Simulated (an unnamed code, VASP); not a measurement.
# One calculation of CsAg, two programs

```
Cs Ag
1.0
     5.25251    0.00000    0.00000
    -2.62625    4.54880    0.00000
     0.00000    0.00000    4.75134
Cs Ag
1 1
Cartesian
  0.0000 0.0000 0.0000
  0.0000 3.0325 2.3757
```

Alike in both runs: task single point; functional PBE; k mesh 6 × 6 × 6; occupations tetrahedron; no spin polarisation.

|  | VASP | unnamed code |
| --- | --- | --- |
| version | VASP 6.6.1 | unnamed code |
| potentials or method | VASP PAW PBE potentials, release 64 (Cs_sv, Ag) | scalar-relativistic, plane waves, PAW |
| plane-wave cutoff (eV) | 500 | 420 |
| valence electrons in the cell | 20 | 28 |

```tsv
	VASP	unnamed code	unnamed code less VASP
gap on the k mesh at the Fermi level (eV)	1.10	1.11	+0.006
pressure (GPa)	0.0	0.0	-0.01
```

VASP's potentials hold 20 valence electrons a cell and the unnamed code's 28, so a difference there can come from the potentials and not from the codes. The unnamed code's warnings: band table not solved further, tetrahedron derivatives may miss energy slope.

Spin-orbit coupling is off throughout.

How long it took:

|  | VASP | unnamed code |
| --- | --- | --- |
| wall time | not given | 4.5 s |
| run on | 1 core | 1 thread |
| processor | Intel Xeon 8259CL | Intel Xeon at 2.8 GHz (Skylake/Cascade Lake) |
| launch command | `mpirun -np 1 vasp_std > vasp.out` | `dft run input.yaml --threads 1 --pin off --max-ram 2048MiB --backend cpu --events-out ev --progress --plain --runs-dir out` |

Each time is that of a single run on a host shared with other jobs, which can slow it. A run may also have computed things that aren't shown. The unnamed code was a development build. These times show the scale of the cost.
